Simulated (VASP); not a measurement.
Input of a VASP 6.6.1 run:

The input INCAR:

```
ALGO = Normal ; EDIFF = 1E-6
ENCUT = 520 ; GGA = PS
ISIF = 2 ; ISMEAR = -1
LASPH = T ; LCHARG = T
LELF = T ; LREAL = Auto
LVHAR = T ; LWAVE = F
NBANDS = 86 ; NELM = 100
PREC = Accurate ; SIGMA = 0.05
```

The input KPOINTS:

```
k-points
0
Gamma
  2 2 2
```

POSCAR

```
Si15C
1.0
   10.6025210000      0.0000000000      0.0000000000
    0.0000000000     10.6025210000      0.0000000000
    0.0000000000      0.0000000000      5.3012600000
Si C
30 2
Direct
    0.0027720000      0.9923850000      0.0098960000
    0.0021990000      0.4837650000      0.9941930000
    0.5053450000      0.9947600000      0.0042850000
    0.5081430000      0.4956910000      0.0116650000
    0.1347490000      0.1246700000      0.2441430000
    0.1168730000      0.6308420000      0.2523190000
    0.6198930000      0.1048880000      0.2484370000
    0.6206740000      0.6257480000      0.2656000000
    0.2497340000      0.2395110000      0.0125950000
    0.2500960000      0.7498520000      0.0038310000
    0.7599580000      0.2509400000      0.0250490000
    0.3840740000      0.3703630000      0.2457250000
    0.3650240000      0.8742700000      0.2487320000
    0.8874660000      0.3658080000      0.2500170000
    0.8656730000      0.8704270000      0.2347390000
    0.2563770000      0.0049770000      0.4935790000
    0.2499520000      0.4990670000      0.5067460000
    0.7409300000      0.0200870000      0.4986640000
    0.7499610000      0.4968720000      0.4825290000
    0.3638330000      0.1242100000      0.7542030000
    0.3788940000      0.6241080000      0.7371250000
    0.8610920000      0.1246660000      0.7298290000
    0.8793960000      0.6134760000      0.7490170000
    0.9995090000      0.7485090000      0.4917160000
    0.4972680000      0.2392990000      0.4981250000
    0.5015570000      0.7442270000      0.5090120000
    0.1315290000      0.3736340000      0.7362700000
    0.1239470000      0.8631330000      0.7424880000
    0.6213110000      0.3796440000      0.7258590000
    0.6152500000      0.8692860000      0.7567570000
    0.7463820000      0.7500960000      0.0120940000
    0.0027650000      0.2592020000      0.4800740000
```

Potentials or basis: VASP PAW PBE potentials, release 64 (Si, C).

Run with:

```console
$ cat potpaw_PBE.64/Si/POTCAR potpaw_PBE.64/C/POTCAR > POTCAR
$ mpirun -np 1 vasp_std > vasp.out
```

(1) What does it give for the band gap on the k mesh?

(2) Estimate the largest force.

(3) Predict the pressure.

## Answers

(1) 0.09 eV.

(2) 5.577 eV/Å.

(3) 4.4 GPa.

Caveat: the k points lie up to 0.59 Å⁻¹ apart; the PAW data sets were made with another functional, which shifts forces and pressure a little.

The PBEsol single point behind this (32 atoms in its input) needed 5.8 min on one MPI rank of Intel Xeon 6975P-C (Granite Rapids). The host was shared with other jobs.
